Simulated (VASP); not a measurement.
Au, 2 atoms in the cell. It takes space group Cmcm (No. 63, orthorhombic). Conventional cell: a = 2.823 Å, b = 5.112 Å, c = 4.893 Å, α = 90.00°, β = 90.00°, γ = 90.00°. Au (site symmetry m2m) has 12 Au at 2.82 to 2.97 Å within 3.7 Å. 

* Program: VASP 6.6.1
* Task: single point
* Functional: PBE0
* Potentials or basis: VASP PAW PBE potentials, release 64 (Au)
* Cutoff: 450 eV
* k mesh: 6 × 6 × 4
* Occupations: fermi-dirac, width 0.05 eV
* Spin: no spin polarisation
* Dipole correction: no
* Grid for exact exchange (PRECFOCK): Normal
* Second try: timeout
* Further INCAR settings: ALGO = Normal; EDIFF = 1e-06; NBANDS = 18
* Share of exact exchange: 0.25

Potentials or basis: VASP PAW PBE potentials, release 64 (Au).

Launch:

```bash
$ cat potpaw_PBE.64/Au/POTCAR > POTCAR
$ cp INCAR.step1 INCAR
$ mpirun -np 8 vasp_std > vasp.out
$ cp INCAR.step2 INCAR
$ mpirun -np 8 vasp_std > vasp.out
```

Hardware: 8 MPI ranks on Intel(R) Xeon(R) Platinum 8259CL CPU @ 2.50GHz (Skylake/Cascade Lake), with other jobs on the host.

Problem. How long does it take, and how much memory?

Solution. It took 10 min on 8 MPI ranks on Intel(R) Xeon(R) Platinum 8259CL CPU @ 2.50GHz (Skylake/Cascade Lake), on a shared host, peak memory 0.16 GiB a rank. Counts: k points 39.
